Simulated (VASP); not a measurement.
# H4C17 in VASP: a series of runs, part 2 of 2

VASP 6.6.1. Earlier steps stand in the parts before.

## Step 3: Single point, LDA, collinear spin

Contents of INCAR:

```
PREC = Accurate
ENCUT = 520
EDIFF = 1E-6
ISMEAR = -1
SIGMA = 0.05
LREAL = Auto
LASPH = T
NELM = 150
ALGO = Normal
ISIF = 2
LWAVE = F
LCHARG = T
ISPIN = 2
MAGMOM = 0 0 0 0 0 0 0 0 0 0 0 0 0 0 0 0 0 0 -0.24 0 0.21
LORBIT = 11
GGA = CA
LELF = T
LVHAR = T
NBANDS = 56
```

Contents of KPOINTS:

```
Automatic mesh
0
Gamma
  2 2 1
```

Contents of POSCAR:

```
H4C17
1.0
    5.0487420000      0.0000000000      0.0000000000
    2.5243710000      4.3723390000      0.0000000000
    0.0000000000      0.0000000000     16.6764260000
H C
4 17
Direct
    0.1666721879      0.1666613682      0.0599648870
    0.6666779319      0.1666613682      0.0599648870
    0.1666715721      0.6666683439      0.0599648870
    0.6666575092      0.6666683439      0.0599648870
    0.1666721879      0.1666613682      0.1259262626
    0.6666779319      0.1666613682      0.1259262626
    0.1666715721      0.6666683439      0.1259262626
    0.6666575092      0.6666683439      0.1259262626
   -0.1666613682      0.3333227364      0.1568261689
    0.3333443758      0.3333227364      0.1568261689
   -0.1666619840      0.8333297121      0.1568261689
    0.3333437600      0.8333297121      0.1568261689
   -0.1594858558      0.3372336866      0.2628380925
    0.3252801608      0.3388346603      0.2620885314
   -0.1791843379      0.8369433386      0.2603615427
    0.3256203833      0.8297618277      0.2422941223
    0.0156148290     -0.0168102245      0.2848571990
    0.4779094380     -0.0016009738      0.2804197974
    0.0000232650      0.5157651317      0.2799700607
    0.4887491402      0.5132493158      0.2810734147
    0.3267587898      0.8290299540      0.3463212082
```

Potentials or basis: VASP PAW LDA potentials, release 64 (H, C).

Run with:

```
cat potpaw_LDA.64/H/POTCAR potpaw_LDA.64/C/POTCAR > POTCAR
mpirun -np 1 vasp_std > vasp.out
```

OUTCAR:

```text
PREC = Accurate
   ENCUT = 520
   EDIFF = 1E-6
   ISMEAR = -1
   LREAL = Auto
   LASPH = T
   NELM = 150
   ISIF = 2
   ISPIN = 2
   LORBIT = 11
   GGA = CA

 ion  position               nearest neighbor table
   1  0.167  0.167  0.060-   5 1.10
   2  0.667  0.167  0.060-   6 1.10
   3  0.167  0.667  0.060-   7 1.10
   4  0.667  0.667  0.060-   8 1.10
   5  0.167  0.167  0.126-   1 1.10  12 1.55   9 1.55  10 1.55
   6  0.667  0.167  0.126-   2 1.10   9 1.55  11 1.55  10 1.55
   7  0.167  0.667  0.126-   3 1.10  11 1.55  12 1.55  10 1.55
   8  0.667  0.667  0.126-   4 1.10  12 1.55  11 1.55   9 1.55
   9  0.833  0.333  0.157-   6 1.55   5 1.55   8 1.55  13 1.77
[... 673 lines left out ...]
      5.04870      2.91490      1.00000        -0.010320      0.003350     -0.310320
      1.26220      0.72870      2.10000        -0.016159      0.308325      2.427258
      3.78660      0.72870      2.10000         0.004900      0.015078      2.609809
[... 13 lines left out ...]
      3.76320      2.24410      4.68730         1.366769      0.600837      0.782507
      3.74250      3.62480      5.77540        -0.063823      0.048273     -1.723598
 -----------------------------------------------------------------------------------
    total drift:                                0.028356      0.008132     -0.051776

  FREE ENERGIE OF THE ION-ELECTRON SYSTEM (eV)
  ---------------------------------------------------
  free  energy   TOTEN  =      -175.8272145524 eV

  energy  without entropy=     -175.7847725073  energy(sigma->0) =     -175.80599353

 total charge

# of ion       s       p       d       tot
------------------------------------------
    1        0.628   0.045   0.000   0.673
    2        0.631   0.045   0.000   0.676
    3        0.628   0.045   0.000   0.673
    4        0.628   0.045   0.000   0.673
    5        0.823   1.765   0.000   2.588
    6        0.823   1.760   0.000   2.584
[... 13 lines left out ...]
   20        0.812   1.672   0.000   2.484
   21        0.915   1.255   0.000   2.170
--------------------------------------------------
tot         16.515  28.917   0.000  45.432

 magnetization (x)

# of ion       s       p       d       tot
------------------------------------------
    1       -0.000  -0.000   0.000  -0.000
    2       -0.000  -0.000   0.000  -0.000
    3       -0.000  -0.000   0.000  -0.000
    4       -0.000  -0.000   0.000  -0.000
    5        0.000   0.000   0.000   0.000
    6       -0.000  -0.000   0.000  -0.000
[... 13 lines left out ...]
   20       -0.000  -0.001   0.000  -0.001
   21       -0.000  -0.002   0.000  -0.002
--------------------------------------------------
tot         -0.001  -0.007   0.000  -0.008
```

OSZICAR:

```text
N       E                     dE             d eps       ncg     rms          rms(c)
DAV:   1     0.470258898287E+03    0.47026E+03   -0.31073E+04   896   0.107E+03
[... 23 lines left out ...]
DAV:  25    -0.175827147181E+03   -0.70812E-04   -0.73587E-06   848   0.434E-03    0.186E-03
DAV:  26    -0.175827181519E+03   -0.34338E-04   -0.37267E-06   816   0.325E-03    0.235E-03
DAV:  27    -0.175827199033E+03   -0.17514E-04   -0.26200E-06   808   0.211E-03    0.235E-03
DAV:  28    -0.175827210284E+03   -0.11251E-04   -0.13190E-06   800   0.176E-03    0.983E-04
DAV:  29    -0.175827212095E+03   -0.18112E-05   -0.18046E-07   816   0.934E-04    0.676E-04
DAV:  30    -0.175827213981E+03   -0.18858E-05   -0.40932E-07   768   0.783E-04    0.104E-03
DAV:  31    -0.175827214552E+03   -0.57121E-06   -0.22306E-07   800   0.652E-04
   1 F= -.17582721E+03 E0= -.17580599E+03  d E =-.424420E-01  mag=    -0.0152
```

stdout:

```text
POSCAR found type information on POSCAR H C
 POSCAR found :  2 types and      21 ions
 scaLAPACK will be used
 LDA part: xc-table for (Slater(with rela. corr.)+CA(PZ))
 , standard interpolation
 POSCAR, INCAR and KPOINTS ok, starting setup
 FFT: planning ... GRIDC
 FFT: planning ... GRID_SOFT
 FFT: planning ... GRID
 WAVECAR not read
 entering main loop
```

It took 5.2 min on 1 thread of Oxide Virtual Turin-like, shared host; peak memory 0.4 GiB.

Results:

* Free energy: -175.8272 eV
* Largest force: 4.322 eV/Å
* Band gap on the k mesh: 0.10 eV (least direct gap 0.31 eV)
* Net moment: -0.02 μB per cell
* Valence electrons inside the program's atomic spheres: H 0.67, 0.68 (each value once); C 2.59, 2.58, 2.47, 2.48, 2.62, 2.44, 2.53, 2.52, 2.67, 2.46, 2.17 (each value once)

Forces in eV/Å, atoms in the order of the input:
```
H    0.014  0.002 -0.323
H    0.003  0.028 -0.548
H   -0.056 -0.010 -0.315
H   -0.010  0.003 -0.310
C   -0.016  0.308  2.427
C    0.005  0.015  2.610
C   -0.264 -0.186  2.300
C    0.232 -0.164  2.502
C    0.082 -0.120 -0.317
C    0.036 -0.031 -0.758
C   -0.226  0.421 -0.553
C   -0.401 -0.003 -4.303
C   -0.484  0.107 -0.421
C   -0.091  0.276 -0.901
C    1.175 -0.104 -0.214
C    0.594  0.299  0.196
C    0.663  1.609 -0.505
C   -0.101 -1.008  0.957
C   -2.458 -2.091 -0.582
C    1.367  0.601  0.783
C   -0.064  0.048 -1.724
```

Caveat: the k points lie up to 0.72 Å⁻¹ apart; there is no dipole correction, which matters where the two faces differ.
